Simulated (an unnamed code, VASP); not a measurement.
## ZnS in VASP and in the unnamed code

```
CELL_PARAMETERS angstrom
0.00000 2.70465 2.70465
2.70465 0.00000 2.70465
2.70465 2.70465 0.00000
ATOMIC_POSITIONS crystal
Zn 0.00000 0.00000 0.00000
S 0.75000 0.75000 0.75000
```

Alike in both runs: task single point; functional PBE-based global hybrid with a share of 0.2 of exact exchange; k mesh 4 × 4 × 4; occupations gaussian, width 0.05 eV; no spin polarisation.

|  | VASP | unnamed code |
| --- | --- | --- |
| version | VASP 6.6.1 | unnamed code |
| potentials or method | VASP PAW PBE potentials, release 64 (Zn, S) | scalar-relativistic, plane waves, PAW |
| plane-wave cutoff (eV) | 520 | 420 |
| valence electrons in the cell | 18 | 18 |

```csv
,VASP,unnamed code,unnamed code less VASP
gap on the k mesh at the Fermi level (eV),3.66,3.64,-0.027
least direct gap on the mesh (eV),3.66,3.64,-0.027
pressure (GPa),0.9,0.9,+0.04
```

VASP's potentials were made for PBE, not for PBE-based global hybrid. With one functional, cell and mesh, what is left measures potentials, basis and numerics. The unnamed code's warnings: stress exchange threshold loose, stress scf threshold loose.

The k mesh is coarse, so the values compare programs but aren't converged.

How long it took:

|  | VASP | unnamed code |
| --- | --- | --- |
| wall time | not given | 3.1 s |
| run on | 1 core | 4 threads |
| processor | AMD EPYC 9R45 (Zen 5) | Arm Neoverse V2 |
| launch command | `mpirun -np 1 vasp_std > vasp.out` | `dft run input.yaml --threads 4 --pin off --max-ram 8192MiB --backend cpu --events-out ev --progress --plain --runs-dir out` |

Each time is that of a single run on a host shared with other jobs, which can slow it. A time includes anything else that the run computed. The unnamed code was a development build. These times show the scale of the cost.
